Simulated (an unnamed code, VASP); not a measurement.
**Two plane-wave programs on Os**

```
Os
1.0
    14.00000    0.00000    0.00000
     0.00000   14.40000    0.00000
     0.00000    0.00000   14.80000
Os
1
Cartesian
  7.0000 7.2000 7.4000
```

Alike in both runs: task single point; functional LDA; k mesh 1 × 1 × 1; occupations fermi-dirac, width 0.01 eV; collinear spin.

```csv
,VASP,unnamed code
version,VASP 6.6.1,unnamed code
potentials or method,"VASP PAW LDA potentials, release 64 (Os)","plane waves (420 eV) with PAW, scalar-relativistic"
plane-wave cutoff (eV),520,420
valence electrons in the cell,8,16
```

```tsv
	VASP	unnamed code	unnamed code less VASP
net moment per atom (μB)	4.01	4.00	-0.009
size of the moment on the site where the two differ most (μB)	3.74	4.00	+0.257
```

The unnamed code warns that its potentials were made for another functional, while VASP's fit it. LDA's correlation is that of Perdew and Zunger in VASP and of Perdew and Wang (1992) in the unnamed code. Site moments also hang on the region over which each program counts them. VASP's potentials hold 8 valence electrons a cell and the unnamed code's 16, so a difference there can come from the potentials and not from the codes. The unnamed code's warnings: given moment on shells, open shared shell at semilocal close.

Neither program's run includes spin-orbit coupling.

Run times:

|  | VASP | unnamed code |
| --- | --- | --- |
| wall time | not given | 45 s |
| run on | 1 core | 4 threads |
| processor | AMD EPYC (Zen 3) | Arm Neoverse N1 |
| launch command | `mpirun -np 1 vasp_gam > vasp.out` | `dft run input.yaml --threads 4 --pin off --max-ram 8192MiB --backend cpu --events-out ev --progress --plain --runs-dir out` |

Each time is that of a single run on a shared host, so it is rough. A time includes anything else that the run computed. The unnamed code was a development build. These times show the scale of the cost.
